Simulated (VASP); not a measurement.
Wanted: the native input for a VASP 6.6.1 run.

```
Task                   : single point
Functional             : r2SCAN
Potentials or basis    : VASP PAW PBE potentials, release 64 (Ge_d, Pt)
Cutoff                 : 520 eV
k mesh                 : 6 × 10 × 6
Occupations            : gaussian, width 0.05 eV
Spin                   : no spin polarisation
Dipole correction      : no
Further INCAR settings : ALGO = Normal; EDIFF = 1e-06; NBANDS = 58
```

The system is GePt.

```xyz
8
Lattice="5.6994 0.0000 0.0000 0.0000 3.6593 0.0000 0.0000 0.0000 6.0500" Properties=species:S:1:pos:R:3 pbc="T T T"
Ge    1.0487    0.9148    3.5478
Ge    1.8010    2.7445    0.5228
Ge    3.8984    0.9148    5.5272
Ge    4.6508    2.7445    2.5022
Pt    5.7063    0.9148    1.1591
Pt    2.8428    2.7445    4.1841
Pt    2.8566    0.9148    1.8659
Pt   -0.0069    2.7445    4.8909
```

These files were run (other wordings do the same):

POSCAR

```
GePt
1.0
    5.6994192521      0.0000000000      0.0000000000
    0.0000000000      3.6593289708      0.0000000000
    0.0000000000      0.0000000000      6.0500004033
Ge Pt
4 4
Direct
    0.1839942392      0.2500000000      0.5864159482
    0.3160057608      0.7500000000      0.0864159482
    0.6839942392      0.2500000000      0.9135840518
    0.8160057608      0.7500000000      0.4135840518
    1.0012043733      0.2500000000      0.1915809908
    0.4987956267      0.7500000000      0.6915809908
    0.5012043733      0.2500000000      0.3084190092
   -0.0012043733      0.7500000000      0.8084190092
```

INCAR.step1

```
PREC = Accurate
ENCUT = 520
ISMEAR = 0
SIGMA = 0.05
LREAL = False
LASPH = True
NELM = 80
NBANDS = 58
GGA = PE
ALGO = Normal
EDIFF = 1E-4
LWAVE = True
LCHARG = False
KPAR = 4
```

INCAR.step2

```
PREC = Accurate
ENCUT = 520
EDIFF = 1E-6
ISMEAR = 0
SIGMA = 0.05
LREAL = False
LASPH = True
NELM = 80
ALGO = Normal
ISIF = 2
LWAVE = False
LCHARG = False
METAGGA = R2SCAN
LMIXTAU = True
NBANDS = 58
ISTART = 1
KPAR = 4
```

KPOINTS

```
regular mesh
0
Gamma
  6 10 6
```

Potentials or basis: VASP PAW PBE potentials, release 64 (Ge_d, Pt).

The run is started by

```sh
$ cat potpaw_PBE.64/Ge_d/POTCAR potpaw_PBE.64/Pt/POTCAR > POTCAR
$ cp INCAR.step1 INCAR
$ mpirun -np 4 vasp_std > vasp.out
$ cp INCAR.step2 INCAR
$ mpirun -np 4 vasp_std > vasp.out
```

Results of the run:

```yaml
Pressure: 7.4 GPa
Largest_force: 0.015 eV/Å
Band_gap_on_the_k_mesh: zero (bands 48 and 49 overlap by 1.45 eV)
```

Caveat: the cell stands under pressure; the PAW data sets were made with another functional, which shifts forces and pressure a little; spin-orbit coupling is left out, which moves the levels of the heavy elements.

It took 16 min on 4 MPI ranks on Oxide Virtual Turin-like Processor, with other jobs on the host, peak memory 0.6 GiB a rank.
